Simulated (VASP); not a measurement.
**Sc2F3: single point with PBE**

Sc2F3:

```xyz
5
Lattice="3.9236 0.0000 0.0000 -1.9618 3.3979 0.0000 0.0000 0.0000 4.7230" Properties=species:S:1:pos:R:3 pbc="T T T"
Sc    0.0000    2.2653    0.9381
Sc    1.9618    1.1326    3.7849
F     0.0000    0.0000    0.0000
F     0.0000    2.2653    3.3444
F     1.9618    1.1326    1.3786
```

The cell was generated, and may not be a known phase.

```json
{
  "Program": "VASP 6.6.1",
  "Task": "single point",
  "Functional": "PBE",
  "Potentials or basis": "VASP PAW PBE potentials, release 64 (Sc_sv, F)",
  "Cutoff": "600 eV",
  "k mesh": "5 × 5 × 4",
  "Occupations": "gaussian, width 0.2 eV",
  "Spin": "no spin polarisation",
  "Dipole correction": "no",
  "Further INCAR settings": "ALGO = Normal; EDIFF = 1e-06; NBANDS = 30"
}
```

```
Pressure               : 0.0 GPa
Largest force          : 0.033 eV/Å
Band gap on the k mesh : zero (an odd number of electrons rules out a gap without spin polarisation)
```

Forces on the atoms (eV/Å):
```
Sc   0.000  0.000  0.033
Sc   0.000  0.000 -0.033
F    0.000  0.000  0.000
F    0.000  0.000 -0.015
F    0.000  0.000  0.015
```

Levels at points of the mesh, in eV from the Fermi level:
```csv
k point,band 19,band 20,band 21,band 22,band 23,band 24,band 25,band 26
"(0.00, 0.00, 0.00)",-7.96,-7.96,-1.16,-0.64,-0.64,1.50,1.76,2.02
"(0.00, 0.00, 0.50)",-8.10,-8.10,-0.19,-0.19,0.70,1.41,2.05,2.05
```

Run time: 48 s on 1 thread of AMD EPYC (Zen 3), with other jobs on the host, peak memory 0.17 GiB.

Caveat: the k points lie up to 0.37 Å⁻¹ apart, too coarse for converged energies and pressures of a metal; an odd number of electrons without spin polarisation forces a metal; a magnetic or distorted state may lie lower.
